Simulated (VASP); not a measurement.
# TmHgCl (P4/mmm) in VASP: single point with PBE

Aim: the single point of TmHgCl with PBE.

All numbers are computed with VASP 6.6.1; they aren't measurements. Logs are shortened: lines on timing, memory, paths and dates and some standing lists are left out, and cuts for length are marked.

### Step 1. The cell of the first run

Symmetry: P4/mmm, No. 123, tetragonal system. The conventional cell has a = 3.697 Å, b = 3.697 Å, c = 5.193 Å, α = 90.00°, β = 90.00°, γ = 90.00°. Within 3.4 Å of Tm (site symmetry 4/mmm) lie 2 Cl at 2.60 Å. Hg (site symmetry 4/mmm) has 4 Cl at 2.61 Å within 3.4 Å. Cl (site symmetry 4/mmm) has 2 Tm at 2.60 Å and 4 Hg at 2.61 Å within 3.4 Å.

The cell was generated, and may not be a known phase.

### Step 2. Single point, PBE

INCAR

```
PREC     = Accurate       # precision mode
ENCUT    = 690            # plane-wave cutoff, eV
EDIFF    = 1E-6           # SCF threshold, eV
ISMEAR   = 0              # smearing method
SIGMA    = 0.1            # smearing width, eV
LREAL    = False          # projectors in reciprocal space
LASPH    = True           # aspherical terms in the spheres
NELM     = 300            # most SCF steps
ALGO     = All            # electronic algorithm
ISIF     = 2              # what is computed and relaxed
LWAVE    = False          # write WAVECAR
LCHARG   = False          # write CHGCAR
GGA      = PE             # functional
NBANDS   = 28             # bands
GGA_COMPAT= False        
LMAXMIX  = 6              # l up to which the mixer works
ISEARCH  = 1            
KPAR     = 4
```

KPOINTS

```
Automatic mesh
0
Gamma
  6 6 4
```

POSCAR

```
TmHgCl
1.0
    3.6971947900      0.0000000000      0.0000000000
    0.0000000000      3.6971947900      0.0000000000
    0.0000000000      0.0000000000      5.1934477900
Tm Hg Cl
1 1 1
Direct
    0.5000000000      0.5000000000      0.5000000000
    0.0000000000      0.0000000000      0.0000000000
    0.5000000000      0.5000000000      0.0000000000
```

Potentials or basis: VASP PAW PBE potentials, release 64 (Tm, Hg, Cl).

On the command line:

```sh
$ cat potpaw_PBE.64/Tm/POTCAR potpaw_PBE.64/Hg/POTCAR potpaw_PBE.64/Cl/POTCAR > POTCAR
$ mpirun -np 4 vasp_std > vasp.out
```

OUTCAR:

```text
PREC = Accurate
   ENCUT = 690
   EDIFF = 1E-6
   ISMEAR = 0
   LREAL = False
   LASPH = True
   NELM = 300
   ISIF = 2
   GGA = PE

 ion  position               nearest neighbor table
   1  0.500  0.500  0.500-   3 2.60   3 2.60   2 3.68   2 3.68   2 3.68   2 3.68   2 3.68   2 3.68
                             2 3.68   2 3.68
   2  0.000  0.000  0.000-   3 2.61   3 2.61   3 2.61   3 2.61   1 3.68   1 3.68   1 3.68   1 3.68
                             1 3.68   1 3.68   1 3.68   1 3.68
   3  0.500  0.500  0.000-   1 2.60   1 2.60   2 2.61   2 2.61   2 2.61   2 2.61

  LATTYP: Found a simple tetragonal cell.
 ALAT       =     3.6971947900
 C/A-ratio  =     1.4046995317

  Lattice vectors:

 A1 = (   3.6971947900,   0.0000000000,   0.0000000000)
 A2 = (   0.0000000000,   3.6971947900,   0.0000000000)
 A3 = (   0.0000000000,   0.0000000000,   5.1934477900)

Analysis of symmetry for initial positions (statically):
=====================================================================
 Subroutine PRICEL returns:
 Original cell was already a primitive cell.

 Routine SETGRP: Setting up the symmetry group for a
 simple tetragonal supercell.

 Subroutine GETGRP returns: Found 16 space group operations
 (whereof 16 operations were pure point group operations)
 out of a pool of 16 trial point group operations.

The static configuration has the point symmetry D_4h.

Analysis of symmetry for dynamics (positions and initial velocities):
=====================================================================
 Subroutine PRICEL returns:
 Original cell was already a primitive cell.

 Routine SETGRP: Setting up the symmetry group for a
 simple tetragonal supercell.

 Subroutine GETGRP returns: Found 16 space group operations
 (whereof 16 operations were pure point group operations)
 out of a pool of 16 trial point group operations.

The dynamic configuration has the point symmetry D_4h.

 Subroutine INISYM returns: Found 16 space group operations
 (whereof 16 operations are pure point group operations),
 and found     1 'primitive' translations

----------------------------------------------------------------------------------------

                                     Primitive cell

  volume of cell :      70.9905

  direct lattice vectors                    reciprocal lattice vectors
     3.697194790  0.000000000  0.000000000     0.270475335  0.000000000  0.000000000
     0.000000000  3.697194790  0.000000000     0.000000000  0.270475335  0.000000000
     0.000000000  0.000000000  5.193447790     0.000000000  0.000000000  0.192550313

  length of vectors
     3.697194790  3.697194790  5.193447790     0.270475335  0.270475335  0.192550313

  position of ions in fractional coordinates (direct lattice)
     0.500000000  0.500000000  0.500000000
     0.000000000  0.000000000  0.000000000
     0.500000000  0.500000000  0.000000000

  ion indices of the primitive-cell ions
   primitive index   ion index
                 1           1
                 2           2
                 3           3

----------------------------------------------------------------------------------------

 KPOINTS: Automatic mesh

Automatic generation of k-mesh.
 Grid dimensions read from file:
 generate k-points for:    6    6    4

 Generating k-lattice:

  Cartesian coordinates                     Fractional coordinates (reciprocal lattice)
     0.045079223  0.000000000  0.000000000     0.166666667  0.000000000  0.000000000
     0.000000000  0.045079223  0.000000000     0.000000000  0.166666667  0.000000000
     0.000000000  0.000000000  0.048137578     0.000000000  0.000000000  0.250000000

  Length of vectors
     0.045079223  0.045079223  0.048137578

  Shift w.r.t. Gamma in fractional coordinates (k-lattice)
     0.000000000  0.000000000  0.000000000

 Subroutine IBZKPT returns following result:
 ===========================================

 Found     30 irreducible k-points:

 Following reciprocal coordinates:
            Coordinates               Weight
  0.000000  0.000000  0.000000      1.000000
  0.166667  0.000000  0.000000      4.000000
  0.333333  0.000000  0.000000      4.000000
  0.500000  0.000000  0.000000      2.000000
  0.166667  0.166667  0.000000      4.000000
  0.333333  0.166667  0.000000      8.000000
[... 16 lines left out ...]
  0.333333  0.000000  0.500000      4.000000
  0.500000  0.000000  0.500000      2.000000
 [... further k-points ...]
   k-points           NKPTS =     30   k-points in BZ     NKDIM =     30   number of bands    NBANDS=     28
   number of dos      NEDOS =    301   number of ions     NIONS =      3
   total plane-waves  NPLWV =  49152
   dimension x,y,z NGX =    32 NGY =   32 NGZ =   48
   dimension x,y,z NGXF=    64 NGYF=   64 NGZF=   96
   ions per type =               1   1   1
   NGX,Y,Z   is equivalent  to a cutoff of  14.39, 14.39, 15.37 a.u.
   NGXF,Y,Z  is equivalent  to a cutoff of  28.78, 28.78, 30.73 a.u.
 SYSTEM =  unknown system
   PREC   = accura    normal or accurate (medium, high low for compatibility)
   ISTART =      0    job   : 0-new  1-cont  2-samecut
   ICHARG =      2    charge: 1-file 2-atom 10-const
   ISPIN  =      1    spin polarized calculation?
   LNONCOLLINEAR =      F non collinear calculations
   LSORBIT =      F    spin-orbit coupling
   LASPH  =      T    aspherical Exc in radial PAW
   ENCUT  =  690.0 eV  50.71 Ry    7.12 a.u.   7.92  7.92 11.12*2*pi/ulx,y,z
   NELM   =    300;   NELMIN=  2; NELMDL= -5     # of ELM steps
   EDIFF  = 0.1E-05   stopping-criterion for ELM
   LREAL  =      F    real-space projection
   EDIFFG = 0.1E-04   stopping-criterion for IOM
   NSW    =      0    number of steps for IOM
   IBRION =     -1    ionic relax: 0-MD 1-quasi-New 2-CG
   NFREE  =      0    steps in history (QN), initial steepest desc. (CG)
   ISIF   =      2    stress and relaxation
   ISYM   =      2    0-nonsym 1-usesym 2-fastsym
   POTIM  = 0.5000    time-step for ionic-motion
   TEBEG  =    0.0;   TEEND  =   0.0 temperature during run
   PSTRESS=    0.0 pullay stress
   NELECT =      42.0000    total number of electrons
   NUPDOWN=      -1.0000    fix difference up-down
   EMIN   =  10.00;   EMAX   =-10.00  energy-range for DOS
   EFERMI =   0.00;   METHOD = LEGACY
   ISMEAR =     0;   SIGMA  =   0.10  broadening in eV -4-tet -1-fermi 0-gaus
   EFERMI_NEDOS =   21; number of points for ismear=-14 and -15
   IALGO  =     58    algorithm
   IMIX   =      4    mixing-type and parameters
     AMIX     =   0.40;   BMIX     =  1.00
     AMIX_MAG =   1.60;   BMIX_MAG =  1.00
  volume/ion in A,a.u.               =      23.66       159.69
  Fermi-wavevector in a.u.,A,eV,Ry     =   1.374330  2.597108 25.698463  1.888784
  Thomas-Fermi vector in A             =   2.499767
   LORBIT       =      0    0 simple, 1 ext, 2 COOP (PROOUT), +10 PAW based schemes
   GGA     = PE    functional components
   LHFCALC =     F    Hartree Fock is set to
   AEXX    =    0.0000 exact exchange contribution
   IVDW    =     0    specifies the selected vdW correction
   LEPSILON=     F    determine dielectric tensor
   LRPA    =     F    only Hartree local field effects (RPA)
 non-spin polarized calculation
 Gauss-broadening in eV      SIGMA  =   0.10
  energy-cutoff  :      690.00
  volume of cell :       70.99
 maximum number of plane-waves:      2950
 NGX is ok and might be reduce to    32

 number of electron      41.9999996 magnetization

 Free energy of the ion-electron system (eV)
  ---------------------------------------------------
  ext. energy  EPLUGINS =         0.00000000
  ---------------------------------------------------
  free energy    TOTEN  =        -6.02603169 eV

  energy without entropy =       -5.95298981  energy(sigma->0) =       -5.98951075

 E-fermi :   4.1009     XC(G=0): -10.3693

 val. band max:        4.0520791416   @ k =   0.5000   0.0000   0.0000
 cond. band min:       4.1073477510   @ k =   0.1667   0.0000   0.2500
 fundamental gap:      0.0552686094
 Fermi energy:         4.1008580229

 k-point     1 :       0.0000    0.0000    0.0000
  band No.  band energies     occupation
      1     -45.9409      2.00000
      2     -19.5772      2.00000
      3     -19.2791      2.00000
      4     -19.2791      2.00000
      5     -14.4567      2.00000
      6      -3.8080      2.00000
[... 20 lines left out ...]
     27       7.8949      0.00000
     28       9.6945      0.00000

 k-point     2 :       0.1667    0.0000    0.0000
  band No.  band energies     occupation
      1     -45.9391      2.00000
      2     -19.5715      2.00000
      3     -19.3319      2.00000
      4     -19.2748      2.00000
      5     -14.3571      2.00000
      6      -4.0733      2.00000
[... 20 lines left out ...]
     27       8.7715      0.00000
     28       8.9383      0.00000

 k-point     3 :       0.3333    0.0000    0.0000
  band No.  band energies     occupation
      1     -45.9356      2.00000
      2     -19.5601      2.00000
      3     -19.4356      2.00000
      4     -19.2661      2.00000
      5     -14.1437      2.00000
      6      -5.0965      2.00000
[... 20 lines left out ...]
     27       7.9768      0.00000
     28       9.0837      0.00000

 k-point     4 :       0.5000    0.0000    0.0000
  band No.  band energies     occupation
      1     -45.9339      2.00000
      2     -19.5545      2.00000
      3     -19.4865      2.00000
      4     -19.2617      2.00000
      5     -14.0285      2.00000
      6      -5.5739      2.00000
[... 578 lines left out ...]
     27       9.8552      0.00000
     28      10.1443      0.00000

 k-point    23 :       0.3333    0.0000    0.5000
  band No.  band energies     occupation
      1     -45.9354      2.00000
      2     -19.6831      2.00000
      3     -19.4332      2.00000
      4     -19.2649      2.00000
      5     -13.7122      2.00000
      6      -5.1562      2.00000
[... 20 lines left out ...]
     27       9.2198      0.00000
     28       9.7598      0.00000

 k-point    24 :       0.5000    0.0000    0.5000
  band No.  band energies     occupation
      1     -45.9337      2.00000
      2     -19.6736      2.00000
      3     -19.4836      2.00000
      4     -19.2604      2.00000
      5     -13.5996      2.00000
      6      -5.6451      2.00000
[... 20 lines left out ...]
     27       9.0890      0.00000
     28       9.4014      0.00000

 [... further k-points ...]

------------------------ aborting loop because EDIFF is reached ----------------------------------------

  FORCE on cell =-STRESS in cart. coord.  units (eV):
  Direction    XX          YY          ZZ          XY          YZ          ZX
  --------------------------------------------------------------------------------------
  -------------------------------------------------------------------------------------
  Total        8.5739441      8.5739441      0.7715287      0.0000000      0.0000000     -0.0000000
  in kB      193.5043773    193.5043773     17.4125440      0.0000000      0.0000000     -0.0000000
  external PRESSURE =     134.8070995 kB  Pullay stress =       0.0000000 kB

 VOLUME and BASIS-vectors are now :
 -----------------------------------------------------------------------------
  energy-cutoff  :      690.00
  volume of cell :       70.99
      direct lattice vectors                 reciprocal lattice vectors
     3.697194790  0.000000000  0.000000000     0.270475335  0.000000000  0.000000000
     0.000000000  3.697194790  0.000000000     0.000000000  0.270475335  0.000000000
     0.000000000  0.000000000  5.193447790     0.000000000  0.000000000  0.192550313

 POSITION                                       TOTAL-FORCE (eV/Angst)
 -----------------------------------------------------------------------------------
      1.84860      1.84860      2.59672         0.000000      0.000000      0.000000
      0.00000      0.00000      0.00000         0.000000      0.000000      0.000000
      1.84860      1.84860      0.00000         0.000000      0.000000      0.000000
 -----------------------------------------------------------------------------------
    total drift:                                0.000000      0.000000     -0.000000

  FREE ENERGIE OF THE ION-ELECTRON SYSTEM (eV)
  ---------------------------------------------------
  free  energy   TOTEN  =        -6.0260316865 eV

  energy  without entropy=       -5.9530039389  energy(sigma->0) =       -5.98951781
```

Run time: 3 min. Hardware: 4 MPI ranks of AMD EPYC 7R13 (Zen 3), shared host; peak memory 0.34 GiB.

What came out:

| Item | Value |
| --- | --- |
| Free energy | -6.0260 eV |
| Pressure | 13.5 GPa |
| Band gap on the k mesh | zero (bands 21 and 22 overlap by 0.05 eV) |

Stress tensor (GPa, compression positive):
```
19.35  0.00  0.00
 0.00 19.35  0.00
 0.00  0.00  1.74
```

Caveat: the stress differs along the axes, from 2 to 19 GPa; spin-orbit coupling is left out, which moves the levels of the heavy elements; the run has no spin polarisation; semilocal functionals describe open f shells poorly, which spoils levels, moments and volumes. Spin polarisation is off, so any magnetic state and its effect on volume and gap are missing.

The gap in the log of VASP goes by the Fermi energy; the results here count the filled bands.